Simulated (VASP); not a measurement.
Input of a VASP 6.6.1 run:

INCAR

```
  PREC = Accurate
  ENCUT = 520
  EDIFF = 1E-6
  ISMEAR = -1
  SIGMA = 0.05
  LREAL = Auto
  LASPH = True
  NELM = 120
  ALGO = Normal
  ISIF = 2
  LWAVE = False
  LCHARG = True
  GGA = PS
  LELF = True
  LVHAR = True
  ISYM = 0
  NBANDS = 167
  GGA_COMPAT = False
```

The input KPOINTS:

```
Automatic mesh
0
Gamma
  1 1 1
  0.25 0.25 0.25
```

File POSCAR:

```
C63O
1.0
    7.1076060000      0.0000000000      0.0000000000
    0.0000000000      7.1076060000      0.0000000000
    0.0000000000      0.0000000000      7.1076060000
C O
63 1
Direct
    0.9982650000      0.0016540000      0.0008550000
    0.9979890000      0.0013810000      0.5000620000
    0.9981950000      0.5013330000      0.9993560000
    0.9983690000      0.5016270000      0.5010990000
    0.4979450000      0.0015850000      0.9993570000
    0.4982440000      0.0017570000      0.5011000000
    0.4983120000      0.5016970000      0.0022340000
    0.1241000000      0.1274890000      0.1259720000
    0.1243260000      0.1277190000      0.6259290000
    0.1209960000      0.6268710000      0.1239280000
    0.1238200000      0.6269860000      0.6256700000
    0.6234860000      0.1243840000      0.1239220000
    0.6236010000      0.1272080000      0.6256700000
    0.6230960000      0.6264820000      0.1272030000
    0.6248540000      0.6282650000      0.6378280000
    0.2486640000      0.2520510000      0.0014860000
    0.2515140000      0.2549060000      0.5011930000
    0.2471820000      0.7526240000      0.0007750000
    0.2465380000      0.7536910000      0.4988720000
    0.7492390000      0.2505670000      0.0007700000
    0.7503140000      0.2499150000      0.4988680000
    0.7478760000      0.7512630000      0.0012450000
    0.7445870000      0.7479800000      0.5006030000
    0.3740390000      0.3774250000      0.1270560000
    0.3703670000      0.3737750000      0.6407910000
    0.3733920000      0.8795490000      0.1236710000
    0.3732940000      0.8769990000      0.6256180000
    0.8761620000      0.3767760000      0.1236640000
    0.8736110000      0.3766790000      0.6256170000
    0.8729620000      0.8763510000      0.1259620000
    0.8723210000      0.8757140000      0.6259710000
    0.2484060000      0.0033650000      0.2508590000
    0.2482680000      0.0018880000      0.7504570000
    0.2472550000      0.5039600000      0.2495870000
    0.2470780000      0.5021070000      0.7540820000
    0.7480680000      0.0000160000      0.2508790000
    0.7480410000      0.0013110000      0.7505260000
    0.7495990000      0.4991950000      0.2494610000
    0.7495910000      0.5008100000      0.7537300000
    0.3751300000      0.1284520000      0.3764050000
    0.3736560000      0.1261940000      0.8768760000
    0.3524510000      0.6491660000      0.3559430000
    0.3727920000      0.6275840000      0.8781330000
    0.8759060000      0.1244720000      0.3757470000
    0.8738540000      0.1264120000      0.8754550000
    0.8720900000      0.6253490000      0.3762950000
    0.8739680000      0.6265960000      0.8765900000
    0.9999770000      0.2517920000      0.2508550000
    0.9984960000      0.2516540000      0.7504570000
    0.9966280000      0.7514520000      0.2508810000
    0.9979210000      0.7514280000      0.7505270000
    0.5005770000      0.2506380000      0.2495770000
    0.4987170000      0.2504690000      0.7540840000
    0.4958140000      0.7529830000      0.2494720000
    0.4974180000      0.7529820000      0.7537300000
    0.1250620000      0.3785160000      0.3764040000
    0.1228010000      0.3770450000      0.8768760000
    0.1210860000      0.8792910000      0.3757520000
    0.1230230000      0.8772430000      0.8754560000
    0.6457860000      0.3558310000      0.3559210000
    0.6241960000      0.3761800000      0.8781340000
    0.6219640000      0.8754810000      0.3762970000
    0.6232060000      0.8773600000      0.8765910000
    0.4982070000      0.5016290000      0.5336780000
```

Potentials or basis: VASP PAW PBE potentials, release 64 (C, O).

Launch:

```bash
$ cat potpaw_PBE.64/C/POTCAR potpaw_PBE.64/O/POTCAR > POTCAR
$ mpirun -np 1 vasp_std > vasp.out
```

(1) Predict the pressure.

(2) Estimate the largest force.

Results:

(1) 6.0 GPa.

(2) 0.570 eV/Å.

Caveat: the PAW data sets were made with another functional, which shifts forces and pressure a little.

The PBEsol single point behind this (64 atoms in its input) took 11 min on one MPI rank of AMD EPYC (Zen 3). The host was shared, so the time is rough.
